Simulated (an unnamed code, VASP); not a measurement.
**One calculation of Y, two programs**

```
CELL_PARAMETERS angstrom
3.65354 0.00000 0.00000
-1.82677 3.16406 0.00000
0.00000 0.00000 5.69886
ATOMIC_POSITIONS crystal
Y 0.33333 0.66667 0.25000
Y 0.66667 0.33333 0.75000
```

Alike in both runs: task single point; functional PBE; k mesh 10 × 10 × 6; occupations gaussian, width 1 eV; no spin polarisation.

```csv
,VASP,unnamed code
version,VASP 6.6.1,unnamed code
potentials or method,"VASP PAW PBE potentials, release 64 (Y_sv)","plane waves (420 eV) with PAW, scalar-relativistic"
plane-wave cutoff (eV),520,420
valence electrons in the cell,22,22
```

```tsv
	VASP	unnamed code	unnamed code less VASP
pressure (GPa)	1.2	1.3	+0.11
traceless stress, the component that is largest in VASP (GPa)	0.96	0.96	-0.001
```

Time and hardware:

|  | VASP | unnamed code |
| --- | --- | --- |
| wall time | not given | 3.8 s |
| run on | 1 core | 1 thread |
| processor | Intel Xeon 8259CL | Intel Xeon Platinum 8259CL (Skylake/Cascade Lake) |
| launch command | `mpirun -np 1 vasp_std > vasp.out` | `dft run input.yaml --threads 1 --pin off --max-ram 3584MiB --backend cpu --events-out ev --progress --plain --runs-dir out` |

Each run was timed once on a shared host, so it is rough. A run may also have computed things that aren't shown. The unnamed code was a development build. These times show the scale of the cost.
